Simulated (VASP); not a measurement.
# TiCl4 in VASP: single point with PBE+D4

Aim: the single point of TiCl4 with PBE+D4.

Everything below comes from runs of VASP 6.6.1. Logs are shortened: lines on timing, memory, paths and dates and some standing lists are left out, and cuts for length are marked.

## Step 1: The cell of the first run

The cell holds a molecule in a box, 5 atoms: a = 13.871 Å, b = 14.371 Å, c = 14.871 Å, α = 90.00°, β = 90.00°, γ = 90.00°.

## Step 2: Single point, PBE+D4

File INCAR:

```
SYSTEM = TiCl4
ALGO = Normal ; EDIFF = 1E-6
ENCUT = 400 ; GGA = PE
GGA_COMPAT = .FALSE. ; ISIF = 2
ISMEAR = 0 ; IVDW = 13
LASPH = .TRUE. ; LCHARG = .FALSE.
LREAL = .FALSE. ; LWAVE = .FALSE.
NBANDS = 28 ; NELM = 120
NELMDL = -8 ; PREC = Accurate
SIGMA = 0.005
```

File KPOINTS:

```
k-points
0
G
  1 1 1
  0 0 0
```

File POSCAR:

```
TiCl4
1.0
   13.8709050016      0.0000000000      0.0000000000
    0.0000000000     14.3709050016      0.0000000000
    0.0000000000      0.0000000000     14.8709050016
Ti Cl
1 4
Direct
    0.5027134000      0.5044472800      0.5007396500
    0.3474348200      0.5114624600      0.4784078000
    0.5730280700      0.4506274800      0.3802045600
    0.5575134400      0.6434797600      0.5302360700
    0.5325610200      0.4123519900      0.6140358600
```

Potentials or basis: VASP PAW PBE potentials, release 64 (Ti_sv, Cl).

Launch:

```sh
cat potpaw_PBE.64/Ti_sv/POTCAR potpaw_PBE.64/Cl/POTCAR > POTCAR
mpirun -np 1 vasp_gam > vasp.out
```

OUTCAR:

```text
SYSTEM = TiCl4
   EDIFF = 1E-6
   ENCUT = 400
   GGA = PE
   ISIF = 2
   ISMEAR = 0
   IVDW = 13
   LASPH = .TRUE.
   LREAL = .FALSE.
   NELM = 120
   NELMDL = -8
   PREC = Accurate

 ion  position               nearest neighbor table
   1  0.503  0.504  0.501-   2 2.18   5 2.18   4 2.18   3 2.18
   2  0.347  0.511  0.478-   1 2.18
   3  0.573  0.451  0.380-   1 2.18
   4  0.558  0.643  0.530-   1 2.18
   5  0.533  0.412  0.614-   1 2.18

  LATTYP: Found a simple orthorhombic cell.
 ALAT       =    13.8709050016
 B/A-ratio  =     1.0360466747
 C/A-ratio  =     1.0720933493

  Lattice vectors:

 A1 = (  13.8709050016,   0.0000000000,   0.0000000000)
 A2 = (   0.0000000000,  14.3709050016,   0.0000000000)
 A3 = (   0.0000000000,   0.0000000000,  14.8709050016)

Analysis of symmetry for initial positions (statically):
=====================================================================
 Subroutine PRICEL returns:
 Original cell was already a primitive cell.

 Routine SETGRP: Setting up the symmetry group for a
 simple orthorhombic supercell.

 Subroutine GETGRP returns: Found  1 space group operations
 (whereof  1 operations were pure point group operations)
 out of a pool of  8 trial point group operations.

The static configuration has the point symmetry C_1 .

Analysis of symmetry for dynamics (positions and initial velocities):
=====================================================================
 Subroutine PRICEL returns:
 Original cell was already a primitive cell.

 Routine SETGRP: Setting up the symmetry group for a
 simple orthorhombic supercell.

 Subroutine GETGRP returns: Found  1 space group operations
 (whereof  1 operations were pure point group operations)
 out of a pool of  8 trial point group operations.

The dynamic configuration has the point symmetry C_1 .

 Subroutine INISYM returns: Found  1 space group operations
 (whereof  1 operations are pure point group operations),
 and found     1 'primitive' translations

----------------------------------------------------------------------------------------

                                     Primitive cell

  volume of cell :    2964.3284

  direct lattice vectors                    reciprocal lattice vectors
    13.870905002  0.000000000  0.000000000     0.072093349  0.000000000  0.000000000
     0.000000000 14.370905002  0.000000000     0.000000000  0.069585040  0.000000000
     0.000000000  0.000000000 14.870905002     0.000000000  0.000000000  0.067245403

  length of vectors
    13.870905002 14.370905002 14.870905002     0.072093349  0.069585040  0.067245403

  position of ions in fractional coordinates (direct lattice)
     0.502713400  0.504447280  0.500739650
     0.347434820  0.511462460  0.478407800
     0.573028070  0.450627480  0.380204560
     0.557513440  0.643479760  0.530236070
     0.532561020  0.412351990  0.614035860

  ion indices of the primitive-cell ions
   primitive index   ion index
                 1           1
                 2           2
                 3           3
                 4           4
                 5           5

----------------------------------------------------------------------------------------

 KPOINTS: k-points

Automatic generation of k-mesh.
 Grid dimensions read from file:
 generate k-points for:    1    1    1

 Generating k-lattice:

  Cartesian coordinates                     Fractional coordinates (reciprocal lattice)
     0.072093349  0.000000000  0.000000000     1.000000000  0.000000000  0.000000000
     0.000000000  0.069585040  0.000000000     0.000000000  1.000000000  0.000000000
     0.000000000  0.000000000  0.067245403     0.000000000  0.000000000  1.000000000

  Length of vectors
     0.072093349  0.069585040  0.067245403

  Shift w.r.t. Gamma in fractional coordinates (k-lattice)
     0.000000000  0.000000000  0.000000000

 Subroutine IBZKPT returns following result:
 ===========================================

 Found      1 irreducible k-points:

 Following reciprocal coordinates:
            Coordinates               Weight
  0.000000  0.000000  0.000000      1.000000
   k-points           NKPTS =      1   k-points in BZ     NKDIM =      1   number of bands    NBANDS=     28
   number of dos      NEDOS =    301   number of ions     NIONS =      5
   total plane-waves  NPLWV = 846720
   dimension x,y,z NGX =    90 NGY =   96 NGZ =   98
   dimension x,y,z NGXF=   180 NGYF=  192 NGZF=  196
   ions per type =               1   4
   NGX,Y,Z   is equivalent  to a cutoff of  10.79, 11.11, 10.96 a.u.
   NGXF,Y,Z  is equivalent  to a cutoff of  21.57, 22.21, 21.91 a.u.
 SYSTEM =  TiCl4
   PREC   = accura    normal or accurate (medium, high low for compatibility)
   ISTART =      0    job   : 0-new  1-cont  2-samecut
   ICHARG =      2    charge: 1-file 2-atom 10-const
   ISPIN  =      1    spin polarized calculation?
   LNONCOLLINEAR =      F non collinear calculations
   LSORBIT =      F    spin-orbit coupling
   LASPH  =      T    aspherical Exc in radial PAW
   ENCUT  =  400.0 eV  29.40 Ry    5.42 a.u.  22.62 23.44 24.25*2*pi/ulx,y,z
   NELM   =    120;   NELMIN=  2; NELMDL= -8     # of ELM steps
   EDIFF  = 0.1E-05   stopping-criterion for ELM
   LREAL  =      F    real-space projection
   EDIFFG = 0.1E-04   stopping-criterion for IOM
   NSW    =      0    number of steps for IOM
   IBRION =     -1    ionic relax: 0-MD 1-quasi-New 2-CG
   NFREE  =      0    steps in history (QN), initial steepest desc. (CG)
   ISIF   =      2    stress and relaxation
   ISYM   =      2    0-nonsym 1-usesym 2-fastsym
   POTIM  = 0.5000    time-step for ionic-motion
   TEBEG  =    0.0;   TEEND  =   0.0 temperature during run
   PSTRESS=    0.0 pullay stress
   NELECT =      40.0000    total number of electrons
   NUPDOWN=      -1.0000    fix difference up-down
   EMIN   =  10.00;   EMAX   =-10.00  energy-range for DOS
   EFERMI =   0.00;   METHOD = LEGACY
   ISMEAR =     0;   SIGMA  =   0.01  broadening in eV -4-tet -1-fermi 0-gaus
   EFERMI_NEDOS =   21; number of points for ismear=-14 and -15
   IALGO  =     38    algorithm
   IMIX   =      4    mixing-type and parameters
     AMIX     =   0.40;   BMIX     =  1.00
     AMIX_MAG =   1.60;   BMIX_MAG =  1.00
  volume/ion in A,a.u.               =     592.87      4000.86
  Fermi-wavevector in a.u.,A,eV,Ry     =   0.389750  0.736521  2.066793  0.151905
  Thomas-Fermi vector in A             =   1.331211
   LORBIT       =      0    0 simple, 1 ext, 2 COOP (PROOUT), +10 PAW based schemes
   GGA     = PE    functional components
   LHFCALC =     F    Hartree Fock is set to
   AEXX    =    0.0000 exact exchange contribution
   IVDW    =    13    specifies the selected vdW correction
   LEPSILON=     F    determine dielectric tensor
   LRPA    =     F    only Hartree local field effects (RPA)
 non-spin polarized calculation
 Gauss-broadening in eV      SIGMA  =   0.01
  energy-cutoff  :      400.00
  volume of cell :     2964.33
 maximum number of plane-waves:     26968
 NGX is ok and might be reduce to    90

 number of electron      39.9999994 magnetization

 Free energy of the ion-electron system (eV)
  ---------------------------------------------------
  ext. energy  EPLUGINS =         0.00000000
  ---------------------------------------------------
  free energy    TOTEN  =       -23.16470683 eV

  energy without entropy =      -23.16470683  energy(sigma->0) =      -23.16470683

 E-fermi :  -7.7745     XC(G=0):  -0.6832

 val. band max:       -7.9345073112   @ k =   0.0000   0.0000   0.0000
 cond. band min:      -4.2839556127   @ k =   0.0000   0.0000   0.0000
 fundamental gap:      3.6505516985
 Fermi energy:        -7.7744510238

 k-point     1 :       0.0000    0.0000    0.0000
  band No.  band energies     occupation
      1     -63.6339      2.00000
      2     -39.9013      2.00000
      3     -39.9007      2.00000
      4     -39.9006      2.00000
      5     -20.6583      2.00000
      6     -20.3815      2.00000
[... 20 lines left out ...]
     27       0.4509      0.00000
     28       0.4802      0.00000

------------------------ aborting loop because EDIFF is reached ----------------------------------------

  DFT-D4 for vdW energy calculation

  Edisp (eV):   -0.23876

  FORCE on cell =-STRESS in cart. coord.  units (eV):
  Direction    XX          YY          ZZ          XY          YZ          ZX
  --------------------------------------------------------------------------------------
  -------------------------------------------------------------------------------------
  Total      -0.18801    -0.20917    -0.20723    -0.00089    -0.00196     0.00456
  in kB      -0.10161    -0.11305    -0.11201    -0.00048    -0.00106     0.00246
  external pressure =       -0.11 kB  Pullay stress =        0.00 kB

 VOLUME and BASIS-vectors are now :
 -----------------------------------------------------------------------------
  energy-cutoff  :      400.00
  volume of cell :     2964.33
      direct lattice vectors                 reciprocal lattice vectors
    13.870905002  0.000000000  0.000000000     0.072093349  0.000000000  0.000000000
     0.000000000 14.370905002  0.000000000     0.000000000  0.069585040  0.000000000
     0.000000000  0.000000000 14.870905002     0.000000000  0.000000000  0.067245403

 POSITION                                       TOTAL-FORCE (eV/Angst)
 -----------------------------------------------------------------------------------
      6.97309      7.24936      7.44645         0.002851      0.002530     -0.001235
      4.81924      7.35018      7.11436         0.011743     -0.001320      0.001829
      7.94842      6.47592      5.65399        -0.007538      0.007358      0.018433
      7.73322      9.24739      7.88509        -0.004942     -0.019884     -0.004201
      7.38710      5.92587      9.13127        -0.002114      0.011317     -0.014826
 -----------------------------------------------------------------------------------
    total drift:                                0.000408     -0.000709      0.000892

  FREE ENERGIE OF THE ION-ELECTRON SYSTEM (eV)
  ---------------------------------------------------
  free  energy   TOTEN  =       -23.4034679702 eV

  energy  without entropy=      -23.4034679702  energy(sigma->0) =      -23.40346797
```

It took 3.9 min on 1 thread of Intel Xeon 8481C, shared host; peak memory 1.3 GiB.

Results:

```
Free energy                     : -23.4035 eV
Largest force                   : 0.021 eV/Å
Gap between the frontier levels : 3.65 eV
Dispersion energy per atom      : -0.048 eV
```

Forces on the atoms (eV/Å):
```
Ti   0.003  0.003 -0.001
Cl   0.012 -0.001  0.002
Cl  -0.008  0.007  0.018
Cl  -0.005 -0.020 -0.004
Cl  -0.002  0.011 -0.015
```
